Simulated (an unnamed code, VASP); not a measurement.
# One calculation of LiBr, two programs

Contents of INCAR:

```
SYSTEM = LiBr
PREC     = Accurate       ! precision mode
ENCUT    = 750            ! plane-wave cutoff, eV
EDIFF    = 1E-6           ! SCF threshold, eV
ISMEAR   = -1             ! smearing method
SIGMA    = 0.05           ! smearing width, eV
LREAL    = .FALSE.        ! projectors in reciprocal space
LASPH    = .TRUE.         ! aspherical terms in the spheres
NELM     = 120            ! most SCF steps
ALGO     = Normal         ! electronic algorithm
ISIF     = 2              ! what is computed and relaxed
LWAVE    = .FALSE.        ! write WAVECAR
LCHARG   = .TRUE.         ! write CHGCAR
LELF     = .TRUE.         ! ELF
LVHAR    = .TRUE.       
NBANDS   = 12             ! bands
GGA_COMPAT= .FALSE.
```

KPOINTS

```
Automatic mesh
0
G
  8 8 8
  0 0 0
```

The input POSCAR:

```
LiBr
1.0
    0.0000000000      2.7506500000      2.7506500000
    2.7506500000      0.0000000000      2.7506500000
    2.7506500000      2.7506500000      0.0000000000
Br Li
1 1
Direct
    0.5000000000      0.5000000000      0.5000000000
    0.0000000000      0.0000000000      0.0000000000
```

The input input.yaml:

```yaml
crystal:
  lattice:
    - [0.0, 2.75065, 2.75065]
    - [2.75065, 0.0, 2.75065]
    - [2.75065, 2.75065, 0.0]
  atoms:
    - { symbol: Br, position: [0.5, 0.5, 0.5] }
    - { symbol: Li, position: [0.0, 0.0, 0.0] }
kpoints:
  mp_grid: { grid: [8, 8, 8] }
  band_path:
    path:
      - [0.0, 0.0, 0.0]
      - [0.5, 0.0, 0.5]
      - [0.5, 0.25, 0.75]
      - [0.375, 0.375, 0.75]
      - [0.0, 0.0, 0.0]
      - [0.5, 0.5, 0.5]
      - [0.625, 0.25, 0.625]
      - [0.5, 0.25, 0.75]
    npoints: 12
scf:
  occupations: { method: fermi_dirac, width: 0.05 }
hamiltonian:
  xc: lda
  pseudopotentials: { kind: all_electron, lapw: { basis_error: 0.001 } }
output:
  forces: true
  stress: true
  eigenvalues: true
```

Alike in both runs: functional LDA; k mesh 8 × 8 × 8; occupations fermi-dirac, width 0.05 eV; no spin polarisation.

|  | VASP | unnamed code |
| --- | --- | --- |
| version | VASP 6.6.1 | unnamed code |
| potentials or method | VASP PAW LDA potentials, release 64 (Br, Li_sv), cutoff 750 eV | all-electron LAPW, scalar-relativistic |
| task | single point | band structure |

```csv
,VASP,unnamed code,unnamed code less VASP
gap on the k mesh at the Fermi level (eV),4.66,4.64,-0.016
least direct gap on the mesh (eV),4.66,4.64,-0.016
pressure (GPa),-2.8,-2.8,+0.03
```

LDA's correlation is that of Perdew and Zunger in VASP and of Perdew and Wang (1992) in the unnamed code. The unnamed code ran all-electron here, and VASP with PAW potentials.

Cost of the runs:

- unnamed code: 6.3 s of wall time on 1 thread of an Arm Neoverse V1, started by `dft run input.yaml --threads 1 --pin off --max-ram 3072MiB --backend cpu --events-out ev --progress --plain --runs-dir out`.

Each time is that of a single run on a host shared with other jobs, which can slow it. A run may also have computed things that aren't shown. The unnamed code was a development build. These times show the scale of the cost.
